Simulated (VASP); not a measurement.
Crystal: TiC.

```
Ti C
1.0
     0.00000    2.15930    2.15930
     2.15930    0.00000    2.15930
     2.15930    2.15930    0.00000
Ti C
1 1
Direct
  0.00000 0.00000 0.00000
  0.50000 0.50000 0.50000
```

Base run:

| Quantity | Value |
| --- | --- |
| Program | VASP 6.6.1 |
| Functional | PBEsol |
| Potentials or basis | VASP PAW PBE potentials, release 64 (Ti_sv, C) |
| Cutoff | 600 eV |
| k mesh | 12 × 12 × 12 |
| Occupations | fermi-dirac, width 0.1 eV |
| Spin | no spin polarisation |

Its results: band gap on the k mesh zero (bands 8 and 9 overlap by 1.08 eV); pressure -4.4 GPa.

Q: The run is repeated on the same cell with these changes: functional from PBEsol to RPBE. What comes out?

A: Band gap on the k mesh zero (bands 8 and 9 overlap by 1.12 eV); pressure 7.2 GPa.

RPBE binds less tightly than PBEsol, so the same cell stands under more pressure.

Caveats: the PAW data sets were made with another functional, which shifts forces and pressure a little; the cell stands under tension (at least some runs); the cell stands under pressure (at least some runs).

Wall times with 2 atoms in the input: PBEsol single point, 8.9 s on one MPI rank of Intel Xeon 8481C; RPBE single point, 35 s on one MPI rank of AMD EPYC (Zen 3). Launch command: `mpirun -np 1 vasp_std > vasp.out`. This isn't a like-for-like benchmark. The hosts were shared, so the times are rough.
